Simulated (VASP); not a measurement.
# Be16H (a cell with a defect) in VASP: a series of runs

Runs on Be16H (a cell with a defect). Level: PBE+D3(BJ). Tasks: single point.

Program: VASP 6.6.1. These are calculated values, not measurements. Logs are shortened: lines on timing, memory, paths and dates and some standing lists are left out, and cuts for length are marked.

## (1) The cell of the first run

The cell holds a defect, 17 atoms: a = 4.580 Å, b = 3.966 Å, c = 7.177 Å, α = 90.00°, β = 90.00°, γ = 90.00°.

## (2) Single point, PBE+D3(BJ)

File INCAR:

```
  PREC = Accurate
  ENCUT = 520
  EDIFF = 1E-7
  ISMEAR = -1
  SIGMA = 0.05
  LREAL = Auto
  LASPH = True
  NELM = 80
  ALGO = Normal
  ISIF = 2
  LWAVE = False
  LCHARG = False
  GGA = PE
  IVDW = 12
  NBANDS = 30
```

File KPOINTS:

```
regular mesh
0
Gamma
  4 4 3
```

File POSCAR:

```
Be16H
1.0
   -2.2900000000     -3.9663960000      0.0000000000
    3.4350000000     -1.9831980000      0.0000000000
    0.0000000000      0.0000000000      7.1768600000
Be H
16 1
Direct
    0.7695103420      0.4867477971     -0.0017556424
    0.5180129216      0.3251090511      0.2633045649
    0.7283252864      0.5383595068      0.4936978010
    0.5082908043      0.3109711621      0.7453538177
    0.4906439239      0.0076199667     -0.0124845685
    0.2594826332      0.8516492664      0.2319816744
    0.4886000049     -0.0031167362      0.4958993209
    0.2496810057      0.8068615729      0.7584375340
    0.2539949881      0.5140461493      0.0080257940
    0.0174837937      0.3484535335      0.2415123048
    0.2748609178      0.4833570602      0.5185554685
   -0.0001516713      0.3237707926      0.7395992119
   -0.0221482327      0.0303291258     -0.0077749879
    0.7109807969      0.7914835589      0.2503880527
   -0.0041893803     -0.0225309115      0.4924437707
    0.6989162476      0.7990737138      0.7419400685
   -0.0421639673      0.7142196550      0.3819358327
```

Potentials or basis: VASP PAW PBE potentials, release 64 (Be, H).

On the command line:

```
$ cat potpaw_PBE.64/Be/POTCAR potpaw_PBE.64/H/POTCAR > POTCAR
$ mpirun -np 1 vasp_std > vasp.out
```

OUTCAR:

```text
PREC = Accurate
   ENCUT = 520
   EDIFF = 1E-7
   ISMEAR = -1
   LREAL = Auto
   LASPH = True
   NELM = 80
   ISIF = 2
   GGA = PE
   IVDW = 12
 IVDW          = 12

 ion  position               nearest neighbor table
   1  0.770  0.487  0.998-  13 2.05  10 2.15  14 2.19   9 2.22  12 2.23  16 2.24   4 2.28   5 2.29
                             2 2.31  13 2.36   9 2.36
   2  0.518  0.325  0.263-  14 2.05   3 2.09   7 2.12   6 2.23  11 2.23  10 2.29  14 2.30  10 2.30
                             1 2.31   9 2.32   5 2.35
   3  0.728  0.538  0.494-  17 1.49  14 2.02  16 2.06   2 2.09  11 2.10   7 2.12  15 2.13   4 2.26
                            12 2.32  10 2.37
   4  0.508  0.311  0.745-  11 2.06   5 2.12  16 2.12   7 2.18  16 2.21  12 2.25   3 2.26   1 2.28
                             8 2.30   8 2.33  12 2.33   9 2.36
   5  0.491  0.008  0.988-   4 2.12   8 2.13   6 2.14  16 2.17  13 2.23   9 2.24   9 2.29   1 2.29
                            14 2.30   2 2.35  13 2.35
   6  0.259  0.852  0.232-  14 2.09   9 2.09   5 2.14   2 2.23   7 2.24  10 2.26  13 2.26  15 2.28
                            10 2.28
   7  0.489  0.997  0.496-   2 2.12   3 2.12  16 2.16  11 2.17   4 2.18  14 2.19   6 2.24  15 2.26
                            11 2.27   8 2.31  15 2.32
   8  0.250  0.807  0.758-  16 2.06   5 2.13   9 2.13  11 2.15  12 2.24  13 2.27   4 2.30   7 2.31
                             4 2.33  15 2.34  12 2.35
   9  0.254  0.514  0.008-   6 2.09  10 2.10   8 2.13   1 2.22   5 2.24   5 2.29  13 2.30   2 2.32
                             4 2.36   1 2.36  12 2.37
  10  0.017  0.348  0.242-   9 2.10   1 2.15  13 2.20  14 2.25   6 2.26   6 2.28   2 2.29   2 2.30
                            15 2.33   3 2.37  11 2.37
  11  0.275  0.483  0.519-   4 2.06   3 2.10  12 2.12   8 2.15   7 2.17   2 2.23   7 2.27  15 2.35
                            10 2.37  15 2.39
  12  1.000  0.324  0.740-  11 2.12  13 2.16   1 2.23   8 2.24  15 2.24   4 2.25   3 2.32   4 2.33
                            16 2.34   8 2.35   9 2.37
  13  0.978  0.030  0.992-   1 2.05  12 2.16  10 2.20   5 2.23   6 2.26   8 2.27   9 2.30   5 2.35
                             1 2.36  16 2.39
  14  0.711  0.791  0.250-  17 1.50   3 2.02   2 2.05   6 2.09   7 2.19   1 2.19  10 2.25  15 2.29
                             2 2.30   5 2.30
  15  0.996  0.977  0.492-  17 1.32   3 2.13  12 2.24   7 2.26   6 2.28  14 2.29   7 2.32  10 2.33
                             8 2.34  11 2.35  16 2.36  11 2.39
  16  0.699  0.799  0.742-   8 2.06   3 2.06   4 2.12   7 2.16   5 2.17   4 2.21   1 2.24  12 2.34
                            15 2.36  13 2.39
  17  0.958  0.714  0.382-  15 1.32   3 1.49  14 1.50

  LATTYP: Found a simple orthorhombic cell.
 ALAT       =     3.9663962620
 B/A-ratio  =     1.1547004875
 C/A-ratio  =     1.8094157835

  Lattice vectors:

 A1 = (  -3.4350000000,   1.9831980000,   0.0000000000)
 A2 = (  -2.2900000000,  -3.9663960000,   0.0000000000)
 A3 = (   0.0000000000,   0.0000000000,   7.1768600000)

Analysis of symmetry for initial positions (statically):
=====================================================================
 Subroutine PRICEL returns:
 Original cell was already a primitive cell.

 Routine SETGRP: Setting up the symmetry group for a
 simple orthorhombic supercell.

 Subroutine GETGRP returns: Found  1 space group operations
 (whereof  1 operations were pure point group operations)
 out of a pool of  8 trial point group operations.

The static configuration has the point symmetry C_1 .

Analysis of symmetry for dynamics (positions and initial velocities):
=====================================================================
 Subroutine PRICEL returns:
 Original cell was already a primitive cell.

 Routine SETGRP: Setting up the symmetry group for a
 simple orthorhombic supercell.

 Subroutine GETGRP returns: Found  1 space group operations
 (whereof  1 operations were pure point group operations)
 out of a pool of  8 trial point group operations.

The dynamic configuration has the point symmetry C_1 .

 Subroutine INISYM returns: Found  1 space group operations
 (whereof  1 operations are pure point group operations),
 and found     1 'primitive' translations

----------------------------------------------------------------------------------------

                                     Primitive cell

  volume of cell :     130.3755

  direct lattice vectors                    reciprocal lattice vectors
    -2.290000000 -3.966396000  0.000000000    -0.109170306 -0.189088533  0.000000000
     3.435000000 -1.983198000  0.000000000     0.218340611 -0.126059022  0.000000000
[... 54 lines left out ...]
  Cartesian coordinates                     Fractional coordinates (reciprocal lattice)
    -0.027292576 -0.047272133  0.000000000     0.250000000  0.000000000  0.000000000
     0.054585153 -0.031514755  0.000000000     0.000000000  0.250000000  0.000000000
     0.000000000  0.000000000  0.046445567     0.000000000  0.000000000  0.333333333

  Length of vectors
     0.054585156  0.063029507  0.046445567

  Shift w.r.t. Gamma in fractional coordinates (k-lattice)
     0.000000000  0.000000000  0.000000000

 Subroutine IBZKPT returns following result:
 ===========================================

 Found     26 irreducible k-points:

 Following reciprocal coordinates:
            Coordinates               Weight
  0.000000  0.000000  0.000000      1.000000
  0.250000  0.000000  0.000000      2.000000
  0.500000  0.000000  0.000000      1.000000
  0.000000  0.250000  0.000000      2.000000
  0.250000  0.250000  0.000000      2.000000
 -0.250000  0.250000  0.000000      2.000000
[... 16 lines left out ...]
  0.000000  0.500000  0.333333      2.000000
  0.250000  0.500000  0.333333      2.000000
 [... further k-points ...]
   k-points           NKPTS =     26   k-points in BZ     NKDIM =     26   number of bands    NBANDS=     30
   number of dos      NEDOS =    301   number of ions     NIONS =     17
   total plane-waves  NPLWV =  58320
   dimension x,y,z NGX =    36 NGY =   30 NGZ =   54
   dimension x,y,z NGXF=    72 NGYF=   60 NGZF=  108
   ions per type =              16   1
   NGX,Y,Z   is equivalent  to a cutoff of  13.07, 12.57, 12.51 a.u.
   NGXF,Y,Z  is equivalent  to a cutoff of  26.13, 25.15, 25.02 a.u.
 SYSTEM =  unknown system
   PREC   = accura    normal or accurate (medium, high low for compatibility)
   ISTART =      0    job   : 0-new  1-cont  2-samecut
   ICHARG =      2    charge: 1-file 2-atom 10-const
   ISPIN  =      1    spin polarized calculation?
   LNONCOLLINEAR =      F non collinear calculations
   LSORBIT =      F    spin-orbit coupling
   LASPH  =      T    aspherical Exc in radial PAW
   ENCUT  =  520.0 eV  38.22 Ry    6.18 a.u.   8.52  7.37 13.34*2*pi/ulx,y,z
   NELM   =     80;   NELMIN=  2; NELMDL= -5     # of ELM steps
   EDIFF  = 0.1E-06   stopping-criterion for ELM
   LREAL  =      T    real-space projection
   EDIFFG = 0.1E-05   stopping-criterion for IOM
   NSW    =      0    number of steps for IOM
   IBRION =     -1    ionic relax: 0-MD 1-quasi-New 2-CG
   NFREE  =      0    steps in history (QN), initial steepest desc. (CG)
   ISIF   =      2    stress and relaxation
   ISYM   =      2    0-nonsym 1-usesym 2-fastsym
   POTIM  = 0.5000    time-step for ionic-motion
   TEBEG  =    0.0;   TEEND  =   0.0 temperature during run
   PSTRESS=    0.0 pullay stress
   NELECT =      33.0000    total number of electrons
   NUPDOWN=      -1.0000    fix difference up-down
   EMIN   =  10.00;   EMAX   =-10.00  energy-range for DOS
   EFERMI =   0.00;   METHOD = LEGACY
   ISMEAR =    -1;   SIGMA  =   0.05  broadening in eV -4-tet -1-fermi 0-gaus
   EFERMI_NEDOS =   21; number of points for ismear=-14 and -15
   IALGO  =     38    algorithm
   IMIX   =      4    mixing-type and parameters
     AMIX     =   0.40;   BMIX     =  1.00
     AMIX_MAG =   1.60;   BMIX_MAG =  1.00
  volume/ion in A,a.u.               =       7.67        51.75
  Fermi-wavevector in a.u.,A,eV,Ry     =   1.035573  1.956950 14.591049  1.072412
  Thomas-Fermi vector in A             =   2.169923
   LORBIT       =      0    0 simple, 1 ext, 2 COOP (PROOUT), +10 PAW based schemes
   GGA     = PE    functional components
   LHFCALC =     F    Hartree Fock is set to
   AEXX    =    0.0000 exact exchange contribution
   IVDW    =    12    specifies the selected vdW correction
   LEPSILON=     F    determine dielectric tensor
   LRPA    =     F    only Hartree local field effects (RPA)
 non-spin polarized calculation
  energy-cutoff  :      520.00
  volume of cell :      130.38
 maximum number of plane-waves:      3529
 NGX is ok and might be reduce to    36

 number of electron      33.0000000 magnetization

 Free energy of the ion-electron system (eV)
  ---------------------------------------------------
  ext. energy  EPLUGINS =         0.00000000
  ---------------------------------------------------
  free energy    TOTEN  =       -60.27445770 eV

  energy without entropy =      -60.25201232  energy(sigma->0) =      -60.26323501

 E-fermi :   7.3328     XC(G=0): -10.5682

 val. band max:        7.3179721077   @ k =   0.2500  -0.2500  -0.3333
 cond. band min:       7.3482855399   @ k =   0.5000   0.0000   0.0000
 fundamental gap:      0.0303134322
 Fermi energy:         7.3327853173

 k-point     1 :       0.0000    0.0000    0.0000
  band No.  band energies     occupation
      1      -5.2817      2.00000
      2      -3.0872      2.00000
      3      -2.2006      2.00000
      4      -0.4326      2.00000
      5       0.9525      2.00000
      6       1.5630      2.00000
[... 733 lines left out ...]
     27      13.2085      0.00000
     28      13.5265      0.00000

 [... further k-points ...]

 [bands above 28 left out]

------------------------ aborting loop because EDIFF is reached ----------------------------------------

 Edisp (eV)   -5.70883

 E8    (eV) :    -1.9588

  FORCE on cell =-STRESS in cart. coord.  units (eV):
  Direction    XX          YY          ZZ          XY          YZ          ZX
  --------------------------------------------------------------------------------------
  -------------------------------------------------------------------------------------
  Total      -1.62777    -3.45352    -3.57474    -1.65421     0.23102     0.27371
  in kB     -20.00363   -42.44010   -43.92981   -20.32850     2.83903     3.36360
  external pressure =      -35.46 kB  Pullay stress =        0.00 kB

 VOLUME and BASIS-vectors are now :
 -----------------------------------------------------------------------------
  energy-cutoff  :      520.00
  volume of cell :      130.38
      direct lattice vectors                 reciprocal lattice vectors
    -2.290000000 -3.966396000  0.000000000    -0.109170306 -0.189088533  0.000000000
     3.435000000 -1.983198000  0.000000000     0.218340611 -0.126059022  0.000000000
     0.000000000  0.000000000  7.176860000     0.000000000  0.000000000  0.139336702

 POSITION                                       TOTAL-FORCE (eV/Angst)
 -----------------------------------------------------------------------------------
     -0.09020     -4.01750      7.16426         0.985445      0.332350     -0.250484
     -0.06950     -2.69940      1.88970        -0.142844      0.654506     -0.994492
      0.18140     -3.95650      3.54320        -1.873607      0.607497      0.797300
     -0.09580     -2.63280      5.34930         0.028710      0.241225      0.549469
     -1.09740     -1.96120      7.08726        -0.152245      0.011859      0.525032
      2.33120     -2.71820      1.66490         0.217310      0.357432      0.734360
[... 9 lines left out ...]
      1.14430     -4.35690      5.32480        -0.233482     -1.710665      0.506839
      0.25990     -5.21560      2.74110        -1.114677      0.314573     -1.022538
 -----------------------------------------------------------------------------------
    total drift:                                0.000618     -0.001359     -0.000102

  FREE ENERGIE OF THE ION-ELECTRON SYSTEM (eV)
  ---------------------------------------------------
  free  energy   TOTEN  =       -65.9832918830 eV

  energy  without entropy=      -65.9608464993  energy(sigma->0) =      -65.97206919
```

Run time: 2 min. Hardware: 1 thread of Intel Xeon (Emerald Rapids), shared host; peak memory 0.27 GiB.

What came out:

```
Free energy                : -65.9833 eV
Pressure                   : -3.5 GPa
Largest force              : 2.258 eV/Å
Band gap on the k mesh     : zero (an odd number of electrons rules out a gap without spin polarisation)
Dispersion energy per atom : -0.336 eV
```

Forces on the atoms (eV/Å):
```
Be   0.985  0.332 -0.250
Be  -0.143  0.655 -0.994
Be  -1.874  0.607  0.797
Be   0.029  0.241  0.549
Be  -0.152  0.012  0.525
Be   0.217  0.357  0.734
Be   0.334  0.117  0.305
Be   1.002  0.358 -0.714
Be  -0.583  0.101 -0.394
Be  -0.309  0.605  0.363
Be   0.550  0.248 -0.910
Be   0.171  0.043  0.291
Be  -1.335  0.088  0.078
Be   0.879 -1.292 -1.072
Be   1.574 -1.076  1.209
Be  -0.233 -1.711  0.507
H   -1.115  0.315 -1.023
```

Caveat: the k points lie up to 0.40 Å⁻¹ apart, too coarse for converged energies and pressures of a metal.

(Part 1 of 2 ends here.)

The gap in the log of VASP goes by the Fermi energy; the results here count the filled bands.